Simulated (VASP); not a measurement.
The system is Cr.

```
CELL_PARAMETERS angstrom
-1.41496 1.41496 1.41496
1.41496 -1.41496 1.41496
1.41496 1.41496 -1.41496
ATOMIC_POSITIONS crystal
Cr 0.00000 0.00000 0.00000
```

Base run:

- Program: VASP 6.6.1
- Functional: r2SCAN
- Potentials or basis: VASP PAW PBE potentials, release 64 (Cr_pv)
- Cutoff: 550 eV
- k mesh: 15 × 15 × 15
- Occupations: fermi-dirac, width 0.1 eV
- Spin: no spin polarisation

Its results: band gap on the k mesh zero (bands 6 and 7 overlap by 3.41 eV); pressure 0.6 GPa.

After a change of settings the same cell gave: band gap on the k mesh zero (bands 6 and 7 overlap by 2.55 eV); pressure 0.2 GPa. Which change was it?
A. k mesh from 15 × 15 × 15 to 4 × 4 × 4
B. k mesh from 15 × 15 × 15 to 5 × 5 × 5
C. occupations from fermi-dirac, width 0.1 eV to fermi-dirac, width 0.3 eV
D. k mesh from 15 × 15 × 15 to 2 × 2 × 2

B.

Caveats: some runs use coarse meshes; the PAW data sets were made with another functional, which shifts forces and pressure a little; the run has no spin polarisation.

Timing: 11 timed runs behind this (r2SCAN single point) took 19 s to 2.8 min of wall time each (median 95 s), on one MPI rank of Intel Xeon 8259CL. Launch command: `mpirun -np 1 vasp_std > vasp.out`. The hosts were shared with other jobs, which can slow a run.
